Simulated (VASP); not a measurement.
# S (R-3m) in VASP: single point with PBE0

Aim: the single point of S with PBE0.

Everything below comes from runs of VASP 6.6.1. Logs are shortened: lines on timing, memory, paths and dates and some standing lists are left out, and cuts for length are marked.

## 1. The cell of the first run

It takes space group R-3m (No. 166, trigonal). The conventional cell has a = 4.181 Å, b = 4.181 Å, c = 15.019 Å, α = 90.00°, β = 90.00°, γ = 120.00°. S (site symmetry 3m) has 1 S at 1.73 Å within 2.3 Å.

## 2. Single point, PBE0

File POSCAR:

```
S
1.0
    2.0906840000      3.6211650000      0.0000000000
   -2.0906840000      3.6211650000      0.0000000000
    0.0000000000     -2.4141100000      5.0062730000
S
2
Direct
    0.0577000000      0.0577000000      0.1731000000
    0.9423000000      0.9423000000      0.8269000000
```

File INCAR.step1:

```
  PREC = Accurate
  ENCUT = 400
  EDIFF = 1E-5
  ISMEAR = -1
  SIGMA = 0.1
  LREAL = F
  LASPH = T
  NELM = 120
  ALGO = Normal
  ISIF = 2
  LWAVE = T
  LCHARG = F
  NBANDS = 13
  GGA = PE
  GGA_COMPAT = F
```

File INCAR.step2:

```
  PREC = Accurate
  ENCUT = 400
  EDIFF = 1E-6
  ISMEAR = -1
  SIGMA = 0.1
  LREAL = F
  LASPH = T
  NELM = 120
  ALGO = Normal
  ISIF = 2
  LWAVE = F
  LCHARG = F
  GGA = PE
  LHFCALC = T
  AEXX = 0.25
  PRECFOCK = Normal
  NBANDS = 13
  ISTART = 1
  GGA_COMPAT = F
```

File KPOINTS:

```
regular mesh
0
Gamma
  3 3 3
```

Potentials or basis: VASP PAW PBE potentials, release 64 (S).

On the command line:

```bash
$ cat potpaw_PBE.64/S/POTCAR > POTCAR
$ cp INCAR.step1 INCAR
$ mpirun -np 1 vasp_std > vasp.out
$ cp INCAR.step2 INCAR
$ mpirun -np 1 vasp_std > vasp.out
```

OUTCAR:

```text
PREC = Accurate
   ENCUT = 400
   EDIFF = 1E-6
   ISMEAR = -1
   LREAL = F
   LASPH = T
   NELM = 120
   ISIF = 2
   GGA = PE
   LHFCALC = T
   AEXX = 0.25
   PRECFOCK = Normal
   ISTART = 1

 ion  position               nearest neighbor table
   1  0.058  0.058  0.173-   2 1.73
   2  0.942  0.942  0.827-   1 1.73

  LATTYP: Found a trigonal (rhomboedric) cell.
 ALAT       =     5.5579412296
 COS(alpha) =     0.7170049191

  Lattice vectors:

 A1 = (   2.0906840000,   1.2070550000,   5.0062730000)
 A2 = (  -2.0906840000,   1.2070550000,   5.0062730000)
 A3 = (   0.0000000000,  -2.4141100000,   5.0062730000)

Analysis of symmetry for initial positions (statically):
=====================================================================
 Subroutine PRICEL returns:
 Original cell was already a primitive cell.

 Routine SETGRP: Setting up the symmetry group for a
 trigonal (rhombohedral) supercell.

 Subroutine GETGRP returns: Found 12 space group operations
 (whereof 12 operations were pure point group operations)
 out of a pool of 12 trial point group operations.

The static configuration has the point symmetry D_3d.

Analysis of symmetry for dynamics (positions and initial velocities):
=====================================================================
 Subroutine PRICEL returns:
 Original cell was already a primitive cell.

 Routine SETGRP: Setting up the symmetry group for a
 trigonal (rhombohedral) supercell.

 Subroutine GETGRP returns: Found 12 space group operations
 (whereof 12 operations were pure point group operations)
 out of a pool of 12 trial point group operations.

The dynamic configuration has the point symmetry D_3d.

 Subroutine INISYM returns: Found 12 space group operations
 (whereof 12 operations are pure point group operations),
 and found     1 'primitive' translations

----------------------------------------------------------------------------------------

                                     Primitive cell

  volume of cell :      75.8021

  direct lattice vectors                    reciprocal lattice vectors
     2.090684000  3.621165000  0.000000000     0.239156180  0.138077111  0.066583131
    -2.090684000  3.621165000  0.000000000    -0.239156180  0.138077111  0.066583131
     0.000000000 -2.414110000  5.006273000     0.000000000  0.000000000  0.199749394

  length of vectors
     4.181362881  4.181362881  5.557939946     0.284067387  0.284067387  0.199749394

  position of ions in fractional coordinates (direct lattice)
     0.057700000  0.057700000  0.173100000
     0.942300000  0.942300000  0.826900000

  ion indices of the primitive-cell ions
   primitive index   ion index
                 1           1
                 2           2

----------------------------------------------------------------------------------------

 KPOINTS: regular mesh

Automatic generation of k-mesh.
 Grid dimensions read from file:
 generate k-points for:    3    3    3

 Generating k-lattice:

  Cartesian coordinates                     Fractional coordinates (reciprocal lattice)
     0.079718727  0.046025704  0.022194377     0.333333333  0.000000000  0.000000000
    -0.079718727  0.046025704  0.022194377     0.000000000  0.333333333  0.000000000
     0.000000000  0.000000000  0.066583131     0.000000000  0.000000000  0.333333333

  Length of vectors
     0.094689129  0.094689129  0.066583131

  Shift w.r.t. Gamma in fractional coordinates (k-lattice)
     0.000000000  0.000000000  0.000000000

 Subroutine IBZKPT returns following result:
 ===========================================

 Found      6 irreducible k-points:

 Following reciprocal coordinates:
            Coordinates               Weight
  0.000000  0.000000  0.000000      1.000000
  0.333333  0.000000  0.000000      6.000000
  0.333333  0.333333  0.000000      6.000000
 -0.333333  0.333333  0.000000      6.000000
  0.000000  0.000000  0.333333      2.000000
  0.333333  0.000000  0.333333      6.000000
   k-points           NKPTS =      6   k-points in BZ     NKDIM =     27   number of bands    NBANDS=     13
   number of dos      NEDOS =    301   number of ions     NIONS =      2
   total plane-waves  NPLWV =  28224
   dimension x,y,z NGX =    28 NGY =   28 NGZ =   36
   dimension x,y,z NGXF=    56 NGYF=   56 NGZF=   72
   ions per type =               2
   NGX,Y,Z   is equivalent  to a cutoff of  11.13, 11.13, 10.77 a.u.
   NGXF,Y,Z  is equivalent  to a cutoff of  22.26, 22.26, 21.54 a.u.
 SYSTEM =  unknown system
   PREC   = accura    normal or accurate (medium, high low for compatibility)
   ISTART =      1    job   : 0-new  1-cont  2-samecut
   ICHARG =      0    charge: 1-file 2-atom 10-const
   ISPIN  =      1    spin polarized calculation?
   LNONCOLLINEAR =      F non collinear calculations
   LSORBIT =      F    spin-orbit coupling
   LASPH  =      T    aspherical Exc in radial PAW
   ENCUT  =  400.0 eV  29.40 Ry    5.42 a.u.   6.82  6.82  9.06*2*pi/ulx,y,z
   NELM   =    120;   NELMIN=  2; NELMDL=  0     # of ELM steps
   EDIFF  = 0.1E-05   stopping-criterion for ELM
   LREAL  =      F    real-space projection
   EDIFFG = 0.1E-04   stopping-criterion for IOM
   NSW    =      0    number of steps for IOM
   IBRION =     -1    ionic relax: 0-MD 1-quasi-New 2-CG
   NFREE  =      0    steps in history (QN), initial steepest desc. (CG)
   ISIF   =      2    stress and relaxation
   ISYM   =      3    0-nonsym 1-usesym 2-fastsym
   POTIM  = 0.5000    time-step for ionic-motion
   TEBEG  =    0.0;   TEEND  =   0.0 temperature during run
   PSTRESS=    0.0 pullay stress
   NELECT =      12.0000    total number of electrons
   NUPDOWN=      -1.0000    fix difference up-down
   EMIN   =  10.00;   EMAX   =-10.00  energy-range for DOS
   EFERMI =   0.00;   METHOD = LEGACY
   ISMEAR =    -1;   SIGMA  =   0.10  broadening in eV -4-tet -1-fermi 0-gaus
   EFERMI_NEDOS =   21; number of points for ismear=-14 and -15
   IALGO  =     38    algorithm
   IMIX   =      1    mixing-type and parameters
     AMIX     =   0.40;   BMIX     =  1.00
     AMIX_MAG =   1.60;   BMIX_MAG =  1.00
  volume/ion in A,a.u.               =      37.90       255.77
  Fermi-wavevector in a.u.,A,eV,Ry     =   0.885608  1.673556 10.671069  0.784301
  Thomas-Fermi vector in A             =   2.006664
   LORBIT       =      0    0 simple, 1 ext, 2 COOP (PROOUT), +10 PAW based schemes
   GGA     = PE    functional components
   LHFCALC =     T    Hartree Fock is set to
   PRECFOCK=normal    Normal, Fast or Accurate (Low or Medium for compatibility)
   ENCUT4O =  -1.0   cutoff for four orbital integrals eV
   NKREDX  =     1    reduce k-point grid by
   NKREDY  =     1    reduce k-point grid by
   NKREDZ  =     1    reduce k-point grid by
   AEXX    =    0.2500 exact exchange contribution
   HFSCREEN=    0.0000 screening length (either q_TF or 0.3 A-1)
   HFSCREENC=   0.0000 screening length for correlation (either q_TF or 0.3 A-1)
   ENCUTFOCK=  -1.0 apply spherical cutoff to Coloumb kernel
   IVDW    =     0    specifies the selected vdW correction
   LEPSILON=     F    determine dielectric tensor
   LRPA    =     F    only Hartree local field effects (RPA)
 non-spin polarized calculation
  energy-cutoff  :      400.00
  volume of cell :       75.80
 maximum number of plane-waves:      1385
  NGX = 24; NGY = 24; NGZ = 28

 number of electron      11.9999998 magnetization

 Free energy of the ion-electron system (eV)
  ---------------------------------------------------
  ext. energy  EPLUGINS =         0.00000000
  ---------------------------------------------------
  free energy    TOTEN  =        -9.50041457 eV

  energy without entropy =       -9.46645124  energy(sigma->0) =       -9.48343291

 E-fermi :  -0.1754     XC(G=0):  -5.3490

 val. band max:       -0.1797256903   @ k =  -0.3333   0.3333   0.0000
 cond. band min:       0.7079247609   @ k =   0.3333   0.0000   0.0000
 fundamental gap:      0.8876504512
 Fermi energy:        -0.1753833798

 k-point     1 :       0.0000    0.0000    0.0000
  band No.  band energies     occupation
      1     -19.6854      2.00000
      2     -11.7153      2.00000
      3      -6.9100      2.00000
      4      -5.2877      2.00000
      5      -5.2877      2.00000
      6       1.0358      0.00001
      7       1.0358      0.00001
      8       4.9195      0.00000
      9       7.2133      0.00000
     10       8.2297      0.00000
     11       9.0742      0.00000
     12       9.0743      0.00000
     13      11.0806      0.00000

 k-point     2 :       0.3333    0.0000    0.0000
  band No.  band energies     occupation
      1     -19.5936      2.00000
      2     -11.6366      2.00000
      3      -6.6402      2.00000
      4      -6.0738      2.00000
      5      -5.4525      2.00000
      6      -0.6552      1.98365
      7       0.7079      0.00029
      8       6.1285      0.00000
      9       6.6283      0.00000
     10       7.9265      0.00000
     11       8.7695      0.00000
     12      10.4584      0.00000
     13      11.0975      0.00000

 k-point     3 :       0.3333    0.3333    0.0000
  band No.  band energies     occupation
      1     -19.5853      2.00000
      2     -11.7406      2.00000
      3      -6.4600      2.00000
      4      -5.9614      2.00000
      5      -5.5317      2.00000
      6      -0.9858      1.99940
      7       1.0771      0.00001
      8       5.6849      0.00000
      9       6.5530      0.00000
     10       8.6870      0.00000
     11       8.9610      0.00000
     12       9.6948      0.00000
     13      10.6220      0.00000

 k-point     4 :      -0.3333    0.3333    0.0000
  band No.  band energies     occupation
      1     -19.5428      2.00000
      2     -11.6419      2.00000
      3      -6.2987      2.00000
      4      -6.0708      2.00000
      5      -6.0351      2.00000
      6      -0.8598      1.99787
      7      -0.1797      1.02171
      8       6.3842      0.00000
      9       6.9901      0.00000
     10       8.5673      0.00000
     11       9.2526      0.00000
     12       9.7407      0.00000
     13      10.7035      0.00000

 k-point     5 :       0.0000    0.0000    0.3333
  band No.  band energies     occupation
      1     -19.6585      2.00000
      2     -12.0406      2.00000
      3      -6.1982      2.00000
      4      -5.3267      2.00000
      5      -5.3267      2.00000
      6       1.2086      0.00000
      7       1.2086      0.00000
      8       4.6434      0.00000
      9       5.4429      0.00000
     10       8.3222      0.00000
     11       8.8325      0.00000
     12       8.8325      0.00000
     13      10.9378      0.00000

 k-point     6 :       0.3333    0.0000    0.3333
  band No.  band energies     occupation
      1     -19.5760      2.00000
      2     -11.8522      2.00000
      3      -6.2010      2.00000
      4      -6.0206      2.00000
      5      -5.5121      2.00000
      6      -0.8273      1.99705
      7       0.9757      0.00002
      8       5.7578      0.00000
      9       6.3255      0.00000
     10       7.5048      0.00000
     11       9.4991      0.00000
     12       9.7103      0.00000
     13      10.2231      0.00000

------------------------ aborting loop because EDIFF is reached ----------------------------------------

  FORCE on cell =-STRESS in cart. coord.  units (eV):
  Direction    XX          YY          ZZ          XY          YZ          ZX
  --------------------------------------------------------------------------------------
  -------------------------------------------------------------------------------------
  Total       -2.0538793     -2.0538726     11.2045328      0.0000000     -0.0000000     -0.0000000
  in kB      -43.4114481    -43.4113064    236.8225749      0.0000000     -0.0000000     -0.0000000
  external PRESSURE =      49.9999401 kB  Pullay stress =       0.0000000 kB

 VOLUME and BASIS-vectors are now :
 -----------------------------------------------------------------------------
  energy-cutoff  :      400.00
  volume of cell :       75.80
      direct lattice vectors                 reciprocal lattice vectors
     2.090684000  3.621165000  0.000000000     0.239156180  0.138077111  0.066583131
    -2.090684000  3.621165000  0.000000000    -0.239156180  0.138077111  0.066583131
     0.000000000 -2.414110000  5.006273000     0.000000000  0.000000000  0.199749394

 POSITION                                       TOTAL-FORCE (eV/Angst)
 -----------------------------------------------------------------------------------
      0.00000     -0.00000      0.86659         0.000000     -0.000000      6.526898
      0.00000      4.82822      4.13969         0.000000      0.000000     -6.526898
 -----------------------------------------------------------------------------------
    total drift:                                0.000000      0.000000     -0.000000

  FREE ENERGIE OF THE ION-ELECTRON SYSTEM (eV)
  ---------------------------------------------------
  free  energy   TOTEN  =        -9.5004145699 eV

  energy  without entropy=       -9.4664512427  energy(sigma->0) =       -9.48343291
```

Wall time 71 s (1 thread of Intel Xeon (Emerald Rapids), shared host); peak memory 0.16 GiB.

What came out:

```yaml
Free_energy: -9.5004 eV
Pressure: 5.0 GPa
Largest_force: 6.527 eV/Å
Band_gap_on_the_k_mesh: zero (bands 6 and 7 overlap by 1.39 eV)
```

Forces on the atoms (eV/Å):
```
S    0.000  0.000  6.527
S    0.000  0.000 -6.527
```

Caveat: the k points lie up to 0.59 Å⁻¹ apart, too coarse for converged energies and pressures of a metal; this functional lacks dispersion, which holds the molecules together, so the pressure and a relaxed volume are unreliable; the PAW data sets were made with another functional, which shifts forces and pressure a little; this functional lacks dispersion, which binds layers or chains, so the pressure and a relaxed spacing across them are unreliable.

The gap in the log of VASP goes by the Fermi energy; the results here count the filled bands.